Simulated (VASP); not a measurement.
**Co: single point with PBE**

The system is Co.

```
CELL_PARAMETERS angstrom
2.45839 0.00000 0.00000
-1.22920 2.12903 0.00000
0.00000 0.00000 3.96069
ATOMIC_POSITIONS crystal
Co 0.33333 0.66667 0.25000
Co 0.66667 0.33333 0.75000
```

```json
{"Program": "VASP 6.6.1", "Task": "single point", "Functional": "PBE", "Potentials or basis": "VASP PAW PBE potentials, release 64 (Co)", "Cutoff": "520 eV", "k mesh": "15 × 15 × 8", "Occupations": "fermi-dirac, width 0.1 eV", "Spin": "no spin polarisation", "Dipole correction": "no", "Further INCAR settings": "ALGO = Normal; EDIFF = 1e-07; NBANDS = 16"}
```

```json
{
 "Pressure": "-0.8 GPa",
 "Band gap on the k mesh": "zero (band 9 reaches 11.23 eV, above the bottom of band 10 at 9.68 eV)"
}
```

Stress tensor (GPa, compression positive):
```
-0.80  0.00  0.00
 0.00 -0.80  0.00
 0.00  0.00 -0.95
```

Levels at points of the mesh, in eV from the Fermi level:
```
           k point  band 5  band 6  band 7  band 8  band 9  band 10  band 11  band 12  band 13  band 14
(0.00, 0.00, 0.00)   -1.87   -1.50   -1.50   -1.13   -1.13    -0.03     0.11     0.11     7.31    22.25
(0.00, 0.00, 0.50)   -1.95   -1.95   -1.95   -1.95   -0.23    -0.23    -0.23    -0.23    15.88    15.88
```

It took 58 s on 1 thread of Intel Xeon 8259CL, with other jobs on the host, peak memory 0.16 GiB.

Caveat: the run has no spin polarisation. Spin polarisation is off, so any magnetic state and its effect on volume and gap are missing.
